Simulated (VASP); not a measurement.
Wanted: the native input for a VASP 6.6.1 run.

- Task: single point
- Functional: r2SCAN
- Potentials or basis: VASP PAW PBE potentials, release 64 (Sn_d, Zn, O)
- Cutoff: 580 eV
- k mesh: 1 × 1 × 1, shifted
- Occupations: fermi-dirac, width 0.01 eV
- Spin: no spin polarisation
- Dipole correction: no
- Further INCAR settings: LREAL = Auto; ALGO = Normal; EDIFF = 1e-06; NBANDS = 160

The system is Zn14SnO16 (a cell with a defect).

```xyz
31
Lattice="6.5598 0.0000 0.0000 -3.2799 5.6810 0.0000 0.0000 0.0000 10.5881" Properties=species:S:1:pos:R:3 pbc="T T T"
Sn    1.7408    0.9935    2.7466
Zn   -0.0140    1.9103   -0.1014
Zn    1.6555    0.9410    7.8381
Zn   -0.1685    1.8828    5.3134
Zn    0.0840    3.8164    2.7211
Zn   -1.6450    4.7388   -0.1042
Zn    0.0200    3.7779    7.9102
Zn   -1.7436    4.6113    5.3330
Zn    4.9697    0.9047    2.7282
Zn    3.2860    1.9117   -0.3754
Zn    4.9313    0.9171    7.8700
Zn    3.2962    3.8043    2.7288
Zn    1.6333    4.7456   -0.0203
Zn    3.2695    3.7844    7.8733
Zn    1.6210    4.7490    5.2685
O     1.4834    0.8616    4.6673
O     0.0725    1.9070    2.0088
O     1.6071    0.9399   10.0128
O     0.0020    1.8882    7.3115
O    -0.0449    3.7725    4.6683
O    -1.5883    4.7750    2.0127
O     0.0021    3.7966    9.9552
O    -1.6372    4.7221    7.3374
O     4.8923    0.9036    4.6187
O     3.3311    1.9182    1.9561
O     4.9598    0.9289    9.9805
O     3.2935    1.8867    7.7437
O     3.2133    3.8288    4.6172
O     1.6622    4.7307    1.9839
O     3.2777    3.8442    9.9859
O     1.6352    4.7219    7.3010
```

One way to write it, as run:

POSCAR

```
Zn14SnO16
1.0
    6.5598299800      0.0000000000      0.0000000000
   -3.2799149900      5.6809794100      0.0000000000
    0.0000000000      0.0000000000     10.5880969600
Sn Zn O
1 14 16
Direct
    0.3528204500      0.1748817800      0.2594090900
    0.1660003400      0.3362654200     -0.0095730800
    0.3351807300      0.1656351700      0.7402705000
    0.1400141400      0.3314144200      0.5018304400
    0.3486929300      0.6717797000      0.2570008300
    0.1663149600      0.8341549400     -0.0098383100
    0.3355579600      0.6650087900      0.7470843900
    0.1400618800      0.8117160500      0.5036751000
    0.8372297900      0.1592552500      0.2576627600
    0.6691895700      0.3365100400     -0.0354509000
    0.8324585900      0.1614273300      0.7432870900
    0.8373154300      0.6696642900      0.2577212700
    0.6666643700      0.8353491100     -0.0019198900
    0.8314898700      0.6661562500      0.7436010600
    0.6650806100      0.8359525000      0.4975904500
    0.3019715600      0.1516675500      0.4408024800
    0.1788927400      0.3356823700      0.1897261800
    0.3277137100      0.1654437500      0.9456687400
    0.1664874200      0.3323682800      0.6905421500
    0.3251773700      0.6640492700      0.4409000800
    0.1781366700      0.8405175200      0.1900878400
    0.3344649100      0.6682917300      0.9402244800
    0.1660232000      0.8312185000      0.6929892500
    0.8253213700      0.1590621100      0.4362120300
    0.6766335400      0.3376467900      0.1847459500
    0.8378467000      0.1635102400      0.9426182400
    0.6681268700      0.3321118200      0.7313611700
    0.8268244100      0.6739635200      0.4360728000
    0.6697611300      0.8327291600      0.1873709200
    0.8379984900      0.6766738600      0.9431274300
    0.6648595700      0.8311775400      0.6895513700
```

INCAR.step1

```
SYSTEM = Zn14SnO16
ALGO = Normal
EDIFF = 1E-5
ENCUT = 580
GGA = PE
GGA_COMPAT = .False.
ISMEAR = -1
LASPH = .True.
LCHARG = .False.
LREAL = Auto
LWAVE = .True.
NBANDS = 160
NELM = 120
PREC = Accurate
SIGMA = 0.01
```

INCAR.step2

```
SYSTEM = Zn14SnO16
ALGO = Normal
EDIFF = 1E-6
ENCUT = 580
GGA_COMPAT = .False.
ISIF = 2
ISMEAR = -1
ISTART = 1
LASPH = .True.
LCHARG = .True.
LELF = .True.
LMIXTAU = .True.
LREAL = Auto
LVHAR = .True.
LWAVE = .False.
METAGGA = R2SCAN
NBANDS = 160
NELM = 120
PREC = Accurate
SIGMA = 0.01
```

KPOINTS

```
Automatic mesh
0
Gamma
  1 1 1
  0.25 0.25 0.25
```

Potentials or basis: VASP PAW PBE potentials, release 64 (Sn_d, Zn, O).

Command:

```bash
$ cat potpaw_PBE.64/Sn_d/POTCAR potpaw_PBE.64/Zn/POTCAR potpaw_PBE.64/O/POTCAR > POTCAR
$ cp INCAR.step1 INCAR
$ mpirun -np 1 vasp_std > vasp.out
$ cp INCAR.step2 INCAR
$ mpirun -np 1 vasp_std > vasp.out
```

Results of the run:

```yaml
Pressure: -3.2 GPa
Largest_force: 0.244 eV/Å
Band_gap_on_the_k_mesh: 2.32 eV
```

Caveat: the k points lie up to 0.55 Å⁻¹ apart; the PAW data sets were made with another functional, which shifts forces and pressure a little; spin-orbit coupling is left out, which moves the levels of the heavy elements.

Run time: 63 min on 1 thread of Intel Xeon 8259CL (shared host), peak memory 0.76 GiB.
